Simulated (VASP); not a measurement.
# As (Pm-3n) in VASP: further runs

Runs on As. Level: BLYP. Tasks: single point, relaxation of cell and atoms.

All numbers are computed with VASP 6.6.1; they aren't measurements. Logs are shortened: lines on timing, memory, paths and dates and some standing lists are left out, and cuts for length are marked.

### Step 1. The cell of the first run

Symmetry: Pm-3n, No. 223, cubic system. The conventional cell has a = 5.582 Å, b = 5.582 Å, c = 5.582 Å, α = 90.00°, β = 90.00°, γ = 90.00°. As (site symmetry m-3) has 12 As at 3.12 Å within 4.1 Å. As (site symmetry -4m2) has 14 As at 2.79 to 3.42 Å within 3.7 Å.

### Step 2. Single point, BLYP

The input, INCAR:

```
PREC     = Accurate       # precision mode
ENCUT    = 500            # plane-wave cutoff, eV
EDIFF    = 1E-6           # SCF threshold, eV
ISMEAR   = -1             # smearing method
SIGMA    = 0.1            # smearing width, eV
LREAL    = False          # projectors in reciprocal space
LASPH    = True           # aspherical terms in the spheres
NELM     = 120            # most SCF steps
ALGO     = Normal         # electronic algorithm
ISIF     = 2              # what is computed and relaxed
LWAVE    = False          # write WAVECAR
LCHARG   = False          # write CHGCAR
GGA      = B5             # functional
ALDAX    = 1.0          
AGGAX    = 1.0          
AGGAC    = 1.0          
ALDAC    = 0.0          
NBANDS   = 30             # bands
GGA_COMPAT= False
```

The input, KPOINTS:

```
regular mesh
0
Gamma
  5 5 5
```

The input, POSCAR:

```
As
1.0
    5.5816227565      0.0000000000      0.0000000000
    0.0000000000      5.5816227565      0.0000000000
    0.0000000000      0.0000000000      5.5816227565
As
8
Direct
    0.0000000000      1.0000000000      0.0000000000
    0.5000000000      0.5000000000      0.5000000000
    0.2500000000      0.0000000000      0.5000000000
    0.7500000000      1.0000000000      0.5000000000
    0.5000000000      0.2500000000      0.0000000000
    0.5000000000      0.7500000000      0.0000000000
    1.0000000000      0.5000000000      0.2500000000
    1.0000000000      0.5000000000      0.7500000000
```

Potentials or basis: VASP PAW PBE potentials, release 64 (As).

Command:

```
$ cat potpaw_PBE.64/As/POTCAR > POTCAR
$ mpirun -np 1 vasp_std > vasp.out
```

OUTCAR:

```text
PREC = Accurate
   ENCUT = 500
   EDIFF = 1E-6
   ISMEAR = -1
   LREAL = False
   LASPH = True
   NELM = 120
   ISIF = 2
   GGA = B5

 ion  position               nearest neighbor table
   1  0.000  0.000  0.000-
   2  0.500  0.500  0.500-
   3  0.250  0.000  0.500-   4 2.79   4 2.79
   4  0.750  0.000  0.500-   3 2.79   3 2.79
   5  0.500  0.250  0.000-   6 2.79   6 2.79
   6  0.500  0.750  0.000-   5 2.79   5 2.79
   7  0.000  0.500  0.250-   8 2.79   8 2.79
   8  0.000  0.500  0.750-   7 2.79   7 2.79

  LATTYP: Found a simple cubic cell.
 ALAT       =     5.5816227565

  Lattice vectors:

 A1 = (   5.5816227565,   0.0000000000,   0.0000000000)
 A2 = (   0.0000000000,   5.5816227565,   0.0000000000)
 A3 = (   0.0000000000,   0.0000000000,   5.5816227565)

Analysis of symmetry for initial positions (statically):
=====================================================================
 Subroutine PRICEL returns:
 Original cell was already a primitive cell.

 Routine SETGRP: Setting up the symmetry group for a
 simple cubic supercell.

 Subroutine GETGRP returns: Found 48 space group operations
 (whereof 24 operations were pure point group operations)
 out of a pool of 48 trial point group operations.

The static configuration has the point symmetry T_h .
 The point group associated with its full space group is O_h .

Analysis of symmetry for dynamics (positions and initial velocities):
=====================================================================
 Subroutine PRICEL returns:
 Original cell was already a primitive cell.

 Routine SETGRP: Setting up the symmetry group for a
 simple cubic supercell.

 Subroutine GETGRP returns: Found 48 space group operations
 (whereof 24 operations were pure point group operations)
 out of a pool of 48 trial point group operations.

The dynamic configuration has the point symmetry T_h .
 The point group associated with its full space group is O_h .

 Subroutine INISYM returns: Found 48 space group operations
 (whereof 24 operations are pure point group operations),
 and found     1 'primitive' translations

----------------------------------------------------------------------------------------

                                     Primitive cell

  volume of cell :     173.8927

  direct lattice vectors                    reciprocal lattice vectors
     5.581622756  0.000000000  0.000000000     0.179159367  0.000000000  0.000000000
     0.000000000  5.581622756  0.000000000     0.000000000  0.179159367  0.000000000
     0.000000000  0.000000000  5.581622756     0.000000000  0.000000000  0.179159367

  length of vectors
     5.581622756  5.581622756  5.581622756     0.179159367  0.179159367  0.179159367

  position of ions in fractional coordinates (direct lattice)
     0.000000000  0.000000000  0.000000000
     0.500000000  0.500000000  0.500000000
     0.250000000  0.000000000  0.500000000
     0.750000000  0.000000000  0.500000000
     0.500000000  0.250000000  0.000000000
     0.500000000  0.750000000  0.000000000
     0.000000000  0.500000000  0.250000000
     0.000000000  0.500000000  0.750000000

  ion indices of the primitive-cell ions
   primitive index   ion index
                 1           1
                 2           2
                 3           3
                 4           4
                 5           5
                 6           6
                 7           7
                 8           8

----------------------------------------------------------------------------------------

 KPOINTS: regular mesh

Automatic generation of k-mesh.
 Grid dimensions read from file:
 generate k-points for:    5    5    5

 Generating k-lattice:

  Cartesian coordinates                     Fractional coordinates (reciprocal lattice)
     0.035831873  0.000000000  0.000000000     0.200000000  0.000000000  0.000000000
     0.000000000  0.035831873  0.000000000     0.000000000  0.200000000  0.000000000
     0.000000000  0.000000000  0.035831873     0.000000000  0.000000000  0.200000000

  Length of vectors
     0.035831873  0.035831873  0.035831873

  Shift w.r.t. Gamma in fractional coordinates (k-lattice)
     0.000000000  0.000000000  0.000000000

 Subroutine IBZKPT returns following result:
 ===========================================

 Found     10 irreducible k-points:

 Following reciprocal coordinates:
            Coordinates               Weight
  0.000000  0.000000  0.000000      1.000000
  0.200000  0.000000  0.000000      6.000000
  0.400000  0.000000  0.000000      6.000000
  0.200000  0.200000  0.000000     12.000000
  0.400000  0.200000  0.000000     24.000000
  0.400000  0.400000  0.000000     12.000000
  0.200000  0.200000  0.200000      8.000000
  0.400000  0.200000  0.200000     24.000000
  0.400000  0.400000  0.200000     24.000000
  0.400000  0.400000  0.400000      8.000000
   k-points           NKPTS =     10   k-points in BZ     NKDIM =     10   number of bands    NBANDS=     30
   number of dos      NEDOS =    301   number of ions     NIONS =      8
   total plane-waves  NPLWV =  74088
   dimension x,y,z NGX =    42 NGY =   42 NGZ =   42
   dimension x,y,z NGXF=    84 NGYF=   84 NGZF=   84
   ions per type =               8
   NGX,Y,Z   is equivalent  to a cutoff of  12.51, 12.51, 12.51 a.u.
   NGXF,Y,Z  is equivalent  to a cutoff of  25.02, 25.02, 25.02 a.u.
 SYSTEM =  unknown system
   PREC   = accura    normal or accurate (medium, high low for compatibility)
   ISTART =      0    job   : 0-new  1-cont  2-samecut
   ICHARG =      2    charge: 1-file 2-atom 10-const
   ISPIN  =      1    spin polarized calculation?
   LNONCOLLINEAR =      F non collinear calculations
   LSORBIT =      F    spin-orbit coupling
   LASPH  =      T    aspherical Exc in radial PAW
   ENCUT  =  500.0 eV  36.75 Ry    6.06 a.u.  10.18 10.18 10.18*2*pi/ulx,y,z
   NELM   =    120;   NELMIN=  2; NELMDL= -5     # of ELM steps
   EDIFF  = 0.1E-05   stopping-criterion for ELM
   LREAL  =      F    real-space projection
   EDIFFG = 0.1E-04   stopping-criterion for IOM
   NSW    =      0    number of steps for IOM
   IBRION =     -1    ionic relax: 0-MD 1-quasi-New 2-CG
   NFREE  =      0    steps in history (QN), initial steepest desc. (CG)
   ISIF   =      2    stress and relaxation
   ISYM   =      2    0-nonsym 1-usesym 2-fastsym
   POTIM  = 0.5000    time-step for ionic-motion
   TEBEG  =    0.0;   TEEND  =   0.0 temperature during run
   PSTRESS=    0.0 pullay stress
   NELECT =      40.0000    total number of electrons
   NUPDOWN=      -1.0000    fix difference up-down
   EMIN   =  10.00;   EMAX   =-10.00  energy-range for DOS
   EFERMI =   0.00;   METHOD = LEGACY
   ISMEAR =    -1;   SIGMA  =   0.10  broadening in eV -4-tet -1-fermi 0-gaus
   EFERMI_NEDOS =   21; number of points for ismear=-14 and -15
   IALGO  =     38    algorithm
   IMIX   =      4    mixing-type and parameters
     AMIX     =   0.40;   BMIX     =  1.00
     AMIX_MAG =   1.60;   BMIX_MAG =  1.00
  volume/ion in A,a.u.               =      21.74       146.69
  Fermi-wavevector in a.u.,A,eV,Ry     =   1.003077  1.895541 13.689690  1.006164
  Thomas-Fermi vector in A             =   2.135606
   LORBIT       =      0    0 simple, 1 ext, 2 COOP (PROOUT), +10 PAW based schemes
   GGA     = B5    functional components
   LHFCALC =     F    Hartree Fock is set to
   AEXX    =    0.0000 exact exchange contribution
   IVDW    =     0    specifies the selected vdW correction
   LEPSILON=     F    determine dielectric tensor
   LRPA    =     F    only Hartree local field effects (RPA)
 non-spin polarized calculation
  energy-cutoff  :      500.00
  volume of cell :      173.89
 maximum number of plane-waves:      4429
 NGX is ok and might be reduce to    42

 number of electron      40.0000007 magnetization

 Free energy of the ion-electron system (eV)
  ---------------------------------------------------
  ext. energy  EPLUGINS =         0.00000000
  ---------------------------------------------------
  free energy    TOTEN  =       -26.06978595 eV

  energy without entropy =      -25.89307128  energy(sigma->0) =      -25.98142861

 E-fermi :   5.4833     XC(G=0):  -9.5125

 val. band max:        5.4587743399   @ k =   0.4000   0.4000   0.4000
 cond. band min:       5.6134059803   @ k =   0.4000   0.2000   0.0000
 fundamental gap:      0.1546316403
 Fermi energy:         5.4833252896

 k-point     1 :       0.0000    0.0000    0.0000
  band No.  band energies     occupation
      1      -8.5393      2.00000
      2      -5.6745      2.00000
      3      -5.6745      2.00000
      4      -5.2821      2.00000
      5      -3.7980      2.00000
      6      -3.7980      2.00000
[... 22 lines left out ...]
     29       8.5113      0.00000
     30      11.1760      0.00000

 k-point     2 :       0.2000    0.0000    0.0000
  band No.  band energies     occupation
      1      -8.3703      2.00000
      2      -6.1472      2.00000
      3      -5.5400      2.00000
      4      -5.2895      2.00000
      5      -3.7679      2.00000
      6      -3.7529      2.00000
[... 22 lines left out ...]
     29       8.5640      0.00000
     30       9.7769      0.00000

 k-point     3 :       0.4000    0.0000    0.0000
  band No.  band energies     occupation
      1      -7.8722      2.00000
      2      -7.0840      2.00000
      3      -5.2022      2.00000
      4      -5.0735      2.00000
      5      -4.0868      2.00000
      6      -4.0132      2.00000
[... 220 lines left out ...]
     29       7.6993      0.00000
     30       8.1221      0.00000

 k-point    10 :       0.4000    0.4000    0.4000
  band No.  band energies     occupation
      1      -6.5774      2.00000
      2      -5.8651      2.00000
      3      -5.8651      2.00000
      4      -5.7923      2.00000
      5      -5.1357      2.00000
      6      -5.1357      2.00000
[... 22 lines left out ...]
     29       7.0097      0.00000
     30       7.3152      0.00000

------------------------ aborting loop because EDIFF is reached ----------------------------------------

  FORCE on cell =-STRESS in cart. coord.  units (eV):
  Direction    XX          YY          ZZ          XY          YZ          ZX
  --------------------------------------------------------------------------------------
  -------------------------------------------------------------------------------------
  Total        0.2252568      0.2252568      0.2252568     -0.0000000     -0.0000000     -0.0000000
  in kB        2.0754254      2.0754254      2.0754254     -0.0000000     -0.0000000     -0.0000000
  external PRESSURE =       2.0754254 kB  Pullay stress =       0.0000000 kB

 VOLUME and BASIS-vectors are now :
 -----------------------------------------------------------------------------
  energy-cutoff  :      500.00
  volume of cell :      173.89
      direct lattice vectors                 reciprocal lattice vectors
     5.581622756  0.000000000  0.000000000     0.179159367  0.000000000  0.000000000
     0.000000000  5.581622756  0.000000000     0.000000000  0.179159367  0.000000000
     0.000000000  0.000000000  5.581622756     0.000000000  0.000000000  0.179159367

 POSITION                                       TOTAL-FORCE (eV/Angst)
 -----------------------------------------------------------------------------------
      0.00000      0.00000      0.00000        -0.000000      0.000000      0.000000
      2.79081      2.79081      2.79081        -0.000000      0.000000      0.000000
      1.39541      0.00000      2.79081         0.000000     -0.000000     -0.000000
      4.18622      0.00000      2.79081        -0.000000      0.000000      0.000000
      2.79081      1.39541      0.00000        -0.000000     -0.000000     -0.000000
      2.79081      4.18622      0.00000         0.000000      0.000000      0.000000
      0.00000      2.79081      1.39541         0.000000     -0.000000     -0.000000
      0.00000      2.79081      4.18622        -0.000000      0.000000      0.000000
 -----------------------------------------------------------------------------------
    total drift:                                0.000000     -0.000000     -0.000000

  FREE ENERGIE OF THE ION-ELECTRON SYSTEM (eV)
  ---------------------------------------------------
  free  energy   TOTEN  =       -26.0697859534 eV

  energy  without entropy=      -25.8930712750  energy(sigma->0) =      -25.98142861
```

It used 99 s of CPU time on 1 thread of Intel Xeon 8481C (shared host).

What came out:

* Free energy: -26.0698 eV
* Pressure: 0.2 GPa
* Band gap on the k mesh: zero (bands 20 and 21 overlap by 0.44 eV)

Caveat: the PAW data sets were made with another functional, which shifts forces and pressure a little.

### Step 3. Relaxation of cell and atoms, BLYP

This run uses another cell than the first one, of 18.30 Å³/atom.

The input, INCAR:

```
SYSTEM = As
PREC     = Accurate       ! precision mode
ENCUT    = 500            ! plane-wave cutoff, eV
EDIFF    = 1E-7           ! SCF threshold, eV
ISMEAR   = -1             ! smearing method
SIGMA    = 0.1            ! smearing width, eV
LREAL    = .False.        ! projectors in reciprocal space
LASPH    = .True.         ! aspherical terms in the spheres
NELM     = 120            ! most SCF steps
ALGO     = Normal         ! electronic algorithm
ISIF     = 3              ! what is computed and relaxed
LWAVE    = .False.        ! write WAVECAR
LCHARG   = .False.        ! write CHGCAR
GGA      = B5             ! functional
ALDAX    = 1.0          
AGGAX    = 1.0          
AGGAC    = 1.0          
ALDAC    = 0.0          
IBRION   = 2              ! ionic algorithm
NSW      = 80             ! ionic steps
EDIFFG   = -0.01          ! ionic threshold
GGA_COMPAT= .False.      
NELMIN   = 4
```

The input, KPOINTS:

```
regular mesh
0
Gamma
  5 5 5
  0 0 0
```

The input, POSCAR:

```
As
1.0
    5.2705306221      0.0000000000      0.0000000000
    0.0000000000      5.2705306221      0.0000000000
    0.0000000000      0.0000000000      5.2705306221
As
8
Direct
    0.0000000000      0.0000000000      0.0000000000
    0.5000000000      0.5000000000      0.5000000000
    0.2500000000      0.0000000000      0.5000000000
    0.7500000000      0.0000000000      0.5000000000
    0.5000000000      0.2500000000      0.0000000000
    0.5000000000      0.7500000000      0.0000000000
    0.0000000000      0.5000000000      0.2500000000
    0.0000000000      0.5000000000      0.7500000000
```

Potentials or basis: VASP PAW PBE potentials, release 64 (As).

Command:

```
$ cat potpaw_PBE.64/As/POTCAR > POTCAR
$ mpirun -np 1 vasp_std > vasp.out
```

Run time: 5.7 min. Hardware: 1 thread of Intel Xeon 8481C, shared host; peak memory 0.25 GiB.

The run converged. Its results:

```yaml
Free_energy: -26.0681 eV
Relaxed_volume: 21.80 Å³/atom
Relaxed_cell: a = 5.587 Å, b = 5.587 Å, c = 5.587 Å, α = 90.00°, β = 90.00°, γ = 90.00°
Space_group_after_relaxing_to_0.1_Å: Pm-3n (No. 223)
Energy_gained_by_relaxing: 144.0 meV/atom
Ionic_steps: 5
Pressure_after_relaxing: 0.0 GPa
Band_gap_on_the_k_mesh: zero (bands 20 and 21 overlap by 0.44 eV)
```

The path:
| step | energy change (eV) | largest force (eV/Å) | pressure (GPa) | volume (Å³) |
| --- | --- | --- | --- | --- |
| 1 | 0.0000 | 0.0000 | 15.33 | 146.41 |
| 2 | -1.0081 | 0.0000 | -3.53 | 186.73 |
| 3 | -1.1516 | 0.0000 | 0.08 | 174.21 |
| 4 | -1.1516 | 0.0000 | -0.12 | 174.80 |
| 5 | -1.1517 | 0.0000 | 0.01 | 174.42 |

Final structure:
```xyz
8
Lattice="5.5872 0.0000 0.0000 0.0000 5.5872 0.0000 0.0000 0.0000 5.5872" Properties=species:S:1:pos:R:3 pbc="T T T"
As    0.0000    0.0000    5.5872
As    2.7936    2.7936    2.7936
As    1.3968    5.5872    2.7936
As    4.1904    0.0000    2.7936
As    2.7936    1.3968    0.0000
As    2.7936    4.1904    5.5872
As    0.0000    2.7936    1.3968
As    0.0000    2.7936    4.1904
```

Levels at points of the mesh, in eV from the Fermi level:
```csv
k point,band 18,band 19,band 20,band 21,band 22,band 23
"(0.00, 0.00, 0.00)",-1.37,-1.37,-1.37,0.90,0.90,0.90
```

Caveat: the volume moved by over 15 % at a fixed basis, so the end points are rough; the PAW data sets were made with another functional, which shifts forces and pressure a little.

The gap in the log of VASP goes by the Fermi energy; the results here count the filled bands.